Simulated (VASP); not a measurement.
# Mg2Al in VASP: single point with PBE

Aim: the single point of Mg2Al with PBE.

Program: VASP 6.6.1. These are calculated values, not measurements. Logs are shortened: lines on timing, memory, paths and dates and some standing lists are left out, and cuts for length are marked.

## (1) The cell of the first run

The cell holds a slab with vacuum, 3 atoms: a = 3.200 Å, b = 3.200 Å, c = 21.178 Å, α = 90.00°, β = 90.00°, γ = 120.00°.

## (2) Single point, PBE

INCAR reads:

```
SYSTEM = Mg2Al
PREC = Accurate ; ENCUT = 520
EDIFF = 1E-6 ; ISMEAR = -1
SIGMA = 0.05 ; LREAL = .False.
LASPH = .True. ; NELM = 120
ALGO = Normal ; ISIF = 2
LWAVE = .False. ; LCHARG = .True.
LDIPOL = .True. ; IDIPOL = 3
DIPOL = 0.5 0.5 0.500 ; GGA = PE
LELF = .True. ; LVHAR = .True.
LVACPOTAV = .True. ; NBANDS = 10
GGA_COMPAT = .False. ; NELMDL = -8
```

KPOINTS reads:

```
regular mesh
0
Gamma
  12 12 1
  0 0 0
```

POSCAR reads:

```
Mg2Al
1.0
    3.1998719896      0.0000000000      0.0000000000
   -1.5999359948      2.7711704319      0.0000000000
    0.0000000000      0.0000000000     21.1784000000
Al Mg
1 2
Direct
    0.0000000000      0.0000000000      0.3757056535
    0.3333333333      0.6666666667      0.5000000010
    0.0000000000      0.0000000000      0.6242943455
```

Potentials or basis: VASP PAW PBE potentials, release 64 (Al, Mg).

Started as:

```sh
cat potpaw_PBE.64/Al/POTCAR potpaw_PBE.64/Mg/POTCAR > POTCAR
mpirun -np 1 vasp_std > vasp.out
```

OUTCAR:

```text
SYSTEM = Mg2Al
   PREC = Accurate
   ENCUT = 520
   EDIFF = 1E-6
   ISMEAR = -1
   LREAL = .False.
   LASPH = .True.
   NELM = 120
   ISIF = 2
   GGA = PE
   NELMDL = -8

 ion  position               nearest neighbor table
   1  0.000  0.000  0.376-   2 3.22   2 3.22   2 3.22
   2  0.333  0.667  0.500-   3 3.22   3 3.22   3 3.22   1 3.22   1 3.22   1 3.22
   3  0.000  0.000  0.624-   2 3.22   2 3.22   2 3.22

  LATTYP: Found a hexagonal cell.
 ALAT       =     3.1998719896
 C/A-ratio  =     6.6185147621

  Lattice vectors:

 A1 = (   3.1998719896,   0.0000000000,   0.0000000000)
 A2 = (  -1.5999359948,   2.7711704319,   0.0000000000)
 A3 = (   0.0000000000,   0.0000000000,  21.1784000000)

Analysis of symmetry for initial positions (statically):
=====================================================================
 Subroutine PRICEL returns:
 Original cell was already a primitive cell.

 Routine SETGRP: Setting up the symmetry group for a
 hexagonal supercell.

 Subroutine GETGRP returns: Found  6 space group operations
 (whereof  6 operations were pure point group operations)
 out of a pool of 24 trial point group operations.

The static configuration has the point symmetry C_3v.

Analysis of symmetry for dynamics (positions and initial velocities):
=====================================================================
 Subroutine PRICEL returns:
 Original cell was already a primitive cell.

 Routine SETGRP: Setting up the symmetry group for a
 hexagonal supercell.

 Subroutine GETGRP returns: Found  6 space group operations
 (whereof  6 operations were pure point group operations)
 out of a pool of 24 trial point group operations.

The dynamic configuration has the point symmetry C_3v.

 Subroutine INISYM returns: Found  6 space group operations
 (whereof  6 operations are pure point group operations),
 and found     1 'primitive' translations

----------------------------------------------------------------------------------------

                                     Primitive cell

  volume of cell :     187.7971

  direct lattice vectors                    reciprocal lattice vectors
     3.199871990  0.000000000  0.000000000     0.312512502  0.180429177  0.000000000
    -1.599935995  2.771170432  0.000000000     0.000000000  0.360858354  0.000000000
     0.000000000  0.000000000 21.178400000     0.000000000  0.000000000  0.047217920

  length of vectors
     3.199871990  3.199871990 21.178400000     0.360858354  0.360858354  0.047217920

  position of ions in fractional coordinates (direct lattice)
     0.000000000  0.000000000  0.375705653
     0.333333333  0.666666667  0.500000001
     0.000000000  0.000000000  0.624294345

  ion indices of the primitive-cell ions
   primitive index   ion index
                 1           1
                 2           2
                 3           3

----------------------------------------------------------------------------------------

 KPOINTS: regular mesh

Automatic generation of k-mesh.
 Grid dimensions read from file:
 generate k-points for:   12   12    1

 Generating k-lattice:

  Cartesian coordinates                     Fractional coordinates (reciprocal lattice)
     0.026042708  0.015035765  0.000000000     0.083333333  0.000000000  0.000000000
     0.000000000  0.030071529  0.000000000     0.000000000  0.083333333  0.000000000
     0.000000000  0.000000000  0.047217920     0.000000000  0.000000000  1.000000000

  Length of vectors
     0.030071529  0.030071529  0.047217920

  Shift w.r.t. Gamma in fractional coordinates (k-lattice)
     0.000000000  0.000000000  0.000000000

 Subroutine IBZKPT returns following result:
 ===========================================

 Found     19 irreducible k-points:

 Following reciprocal coordinates:
            Coordinates               Weight
  0.000000  0.000000  0.000000      1.000000
  0.083333  0.000000  0.000000      6.000000
  0.166667  0.000000  0.000000      6.000000
  0.250000  0.000000  0.000000      6.000000
  0.333333  0.000000  0.000000      6.000000
  0.416667  0.000000  0.000000      6.000000
[... 11 lines left out ...]
  0.333333  0.250000  0.000000     12.000000
  0.333333  0.333333  0.000000      2.000000
   k-points           NKPTS =     19   k-points in BZ     NKDIM =     19   number of bands    NBANDS=     10
   number of dos      NEDOS =    301   number of ions     NIONS =      3
   total plane-waves  NPLWV =  92160
   dimension x,y,z NGX =    24 NGY =   24 NGZ =  160
   dimension x,y,z NGXF=    48 NGYF=   48 NGZF=  320
   ions per type =               1   2
   NGX,Y,Z   is equivalent  to a cutoff of  12.47, 12.47, 12.56 a.u.
   NGXF,Y,Z  is equivalent  to a cutoff of  24.94, 24.94, 25.12 a.u.
 SYSTEM =  Mg2Al
   PREC   = accura    normal or accurate (medium, high low for compatibility)
   ISTART =      0    job   : 0-new  1-cont  2-samecut
   ICHARG =      2    charge: 1-file 2-atom 10-const
   ISPIN  =      1    spin polarized calculation?
   LNONCOLLINEAR =      F non collinear calculations
   LSORBIT =      F    spin-orbit coupling
   LASPH  =      T    aspherical Exc in radial PAW
   ENCUT  =  520.0 eV  38.22 Ry    6.18 a.u.   5.95  5.95 39.38*2*pi/ulx,y,z
   NELM   =    120;   NELMIN=  2; NELMDL= -8     # of ELM steps
   EDIFF  = 0.1E-05   stopping-criterion for ELM
   LREAL  =      F    real-space projection
   EDIFFG = 0.1E-04   stopping-criterion for IOM
   NSW    =      0    number of steps for IOM
   IBRION =     -1    ionic relax: 0-MD 1-quasi-New 2-CG
   NFREE  =      0    steps in history (QN), initial steepest desc. (CG)
   ISIF   =      2    stress and relaxation
   ISYM   =      2    0-nonsym 1-usesym 2-fastsym
   POTIM  = 0.5000    time-step for ionic-motion
   TEBEG  =    0.0;   TEEND  =   0.0 temperature during run
   PSTRESS=    0.0 pullay stress
   NELECT =       7.0000    total number of electrons
   NUPDOWN=      -1.0000    fix difference up-down
   EMIN   =  10.00;   EMAX   =-10.00  energy-range for DOS
   EFERMI =   0.00;   METHOD = LEGACY
   ISMEAR =    -1;   SIGMA  =   0.05  broadening in eV -4-tet -1-fermi 0-gaus
   EFERMI_NEDOS =   21; number of points for ismear=-14 and -15
   IALGO  =     38    algorithm
   IMIX   =      4    mixing-type and parameters
     AMIX     =   0.40;   BMIX     =  1.00
     AMIX_MAG =   1.60;   BMIX_MAG =  1.00
  volume/ion in A,a.u.               =      62.60       422.44
  Fermi-wavevector in a.u.,A,eV,Ry     =   0.546862  1.033420  4.068934  0.299058
  Thomas-Fermi vector in A             =   1.576859
   LORBIT       =      0    0 simple, 1 ext, 2 COOP (PROOUT), +10 PAW based schemes
   GGA     = PE    functional components
   LHFCALC =     F    Hartree Fock is set to
   AEXX    =    0.0000 exact exchange contribution
   IVDW    =     0    specifies the selected vdW correction
   LEPSILON=     F    determine dielectric tensor
   LRPA    =     F    only Hartree local field effects (RPA)
 non-spin polarized calculation
  energy-cutoff  :      520.00
  volume of cell :      187.80
 maximum number of plane-waves:      5112
 NGX is ok and might be reduce to    24
   NGX = 11   NGY = 11   NGZ = 79

 dipolmoment           0.000000      0.000000      0.000009 electrons x Angstroem

 number of electron       7.0000000 magnetization

 dipolmoment           0.000000      0.000000     -0.021227 electrons x Angstroem

 Free energy of the ion-electron system (eV)
  ---------------------------------------------------
  ext. energy  EPLUGINS =         0.00000000
  ---------------------------------------------------
  free energy    TOTEN  =        -5.75263935 eV

  energy without entropy =       -5.73822750  energy(sigma->0) =       -5.74543343

 E-fermi :  -1.2578     XC(G=0):  -3.9936

 val. band max:       -1.3720814972   @ k =   0.2500   0.0000   0.0000
 cond. band min:      -1.2367063772   @ k =   0.3333   0.0833   0.0000
 fundamental gap:      0.1353751200
 Fermi energy:        -1.2577777477

 k-point     1 :       0.0000    0.0000    0.0000
  band No.  band energies     occupation
      1      -8.7099      2.00000
      2      -6.9951      2.00000
      3      -4.8130      2.00000
      4      -2.5101      2.00000
      5       0.1922      0.00000
      6       2.0543      0.00000
      7       2.6156      0.00000
      8       3.8660      0.00000
      9       4.0358      0.00000
     10       6.3786      0.00000

 k-point     2 :       0.0833    0.0000    0.0000
  band No.  band energies     occupation
      1      -8.5764      2.00000
      2      -6.8601      2.00000
      3      -4.6795      2.00000
      4      -2.3832      2.00000
      5       0.3204      0.00000
      6       2.1859      0.00000
      7       2.7494      0.00000
      8       3.9961      0.00000
      9       4.1628      0.00000
     10       6.3358      0.00000

 k-point     3 :       0.1667    0.0000    0.0000
  band No.  band energies     occupation
      1      -8.1769      2.00000
      2      -6.4562      2.00000
      3      -4.2807      2.00000
      4      -2.0031      2.00000
      5       0.7003      0.00000
      6       2.5737      0.00000
      7       3.1474      0.00000
      8       4.0348      0.00000
      9       4.3919      0.00000
     10       4.5850      0.00000
[... 183 lines left out ...]
 k-point    18 :       0.3333    0.2500    0.0000
  band No.  band energies     occupation
      1      -3.9119      2.00000
      2      -2.2787      2.00000
      3      -2.1240      2.00000
      4      -0.7475      0.00007
      5      -0.7001      0.00003
      6       0.0663      0.00000
      7       0.9506      0.00000
      8       1.5999      0.00000
      9       2.2929      0.00000
     10       3.2774      0.00000

 k-point    19 :       0.3333    0.3333    0.0000
  band No.  band energies     occupation
      1      -2.9732      2.00000
      2      -2.1782      2.00000
      3      -2.0915      2.00000
      4      -0.8321      0.00040
      5      -0.7639      0.00010
      6      -0.7284      0.00005
      7       1.2736      0.00000
      8       1.3278      0.00000
      9       2.1243      0.00000
     10       3.0208      0.00000

------------------------ aborting loop because EDIFF is reached ----------------------------------------

  FORCE on cell =-STRESS in cart. coord.  units (eV):
  Direction    XX          YY          ZZ          XY          YZ          ZX
  --------------------------------------------------------------------------------------
  -------------------------------------------------------------------------------------
  Total       -2.7481550     -2.7481550     -0.6894282      0.0000000      0.0000000      0.0000000
  in kB      -23.4456796    -23.4456796     -5.8818053      0.0000000      0.0000000      0.0000000
  external PRESSURE =     -17.5910548 kB  Pullay stress =       0.0000000 kB

 VOLUME and BASIS-vectors are now :
 -----------------------------------------------------------------------------
  energy-cutoff  :      520.00
  volume of cell :      187.80
      direct lattice vectors                 reciprocal lattice vectors
     3.199871990  0.000000000  0.000000000     0.312512502  0.180429177  0.000000000
    -1.599935995  2.771170432  0.000000000     0.000000000  0.360858354  0.000000000
     0.000000000  0.000000000 21.178400000     0.000000000  0.000000000  0.047217920

 POSITION                                       TOTAL-FORCE (eV/Angst)
 -----------------------------------------------------------------------------------
      0.00000      0.00000      7.95684        -0.000000      0.000000      0.250588
     -0.00000      1.84745     10.58920         0.000000     -0.000000     -0.240049
      0.00000      0.00000     13.22156        -0.000000     -0.000000     -0.010540
 -----------------------------------------------------------------------------------
    total drift:                               -0.000000      0.000000      0.000095

  FREE ENERGIE OF THE ION-ELECTRON SYSTEM (eV)
  ---------------------------------------------------
  free  energy   TOTEN  =        -5.7526393508 eV

  energy  without entropy=       -5.7382275009  energy(sigma->0) =       -5.74543343

 vacuum level on the upper side and lower side of the slab         2.555         2.989
```

Run time: 61 s. Hardware: 1 thread of Intel Xeon 8481C, shared host; peak memory 0.29 GiB.

What came out:

```yaml
Free_energy: -5.7526 eV
Largest_force: 0.251 eV/Å
Band_gap_on_the_k_mesh: zero (an odd number of electrons rules out a gap without spin polarisation)
```

Forces on the atoms (eV/Å):
```
Al   0.000  0.000  0.251
Mg   0.000  0.000 -0.240
Mg   0.000  0.000 -0.011
```

The gap in the log of VASP goes by the Fermi energy; the results here count the filled bands.